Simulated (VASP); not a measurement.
A run of VASP 6.6.1:

The input INCAR:

```
SYSTEM = TePb
PREC = Accurate
ENCUT = 500
EDIFF = 1E-7
ISMEAR = 0
SIGMA = 0.01
LREAL = .False.
LASPH = .True.
NELM = 120
ALGO = Normal
ISIF = 3
LWAVE = .False.
LCHARG = .False.
GGA = PE
IBRION = 2
NSW = 80
EDIFFG = -0.001
GGA_COMPAT = .False.
NELMIN = 4
```

Contents of KPOINTS:

```
regular mesh
0
Gamma
  8 8 8
  0 0 0
```

The input POSCAR:

```
TePb
1.0
    0.0000000000      3.2860507261      3.2860507261
    3.2860507261      0.0000000000      3.2860507261
    3.2860507261      3.2860507261      0.0000000000
Te Pb
1 1
Direct
    0.5000000000      0.5000000000      0.5000000000
    0.0000000000      0.0000000000      0.0000000000
```

Potentials or basis: VASP PAW PBE potentials, release 64 (Te, Pb_d).

Command:

```sh
$ cat potpaw_PBE.64/Te/POTCAR potpaw_PBE.64/Pb_d/POTCAR > POTCAR
$ mpirun -np 1 vasp_std > vasp.out
```

Hardware: 1 thread of Intel(R) Xeon(R) Processor (Emerald Rapids), with other jobs on the host.

**Question.** Estimate the wall time of this run.

**Answer.** It took 97 s on 1 thread of Intel(R) Xeon(R) Processor (Emerald Rapids) (shared host), peak memory 0.23 GiB. Counts: scf iterations 26, k points 29, ion steps 3.
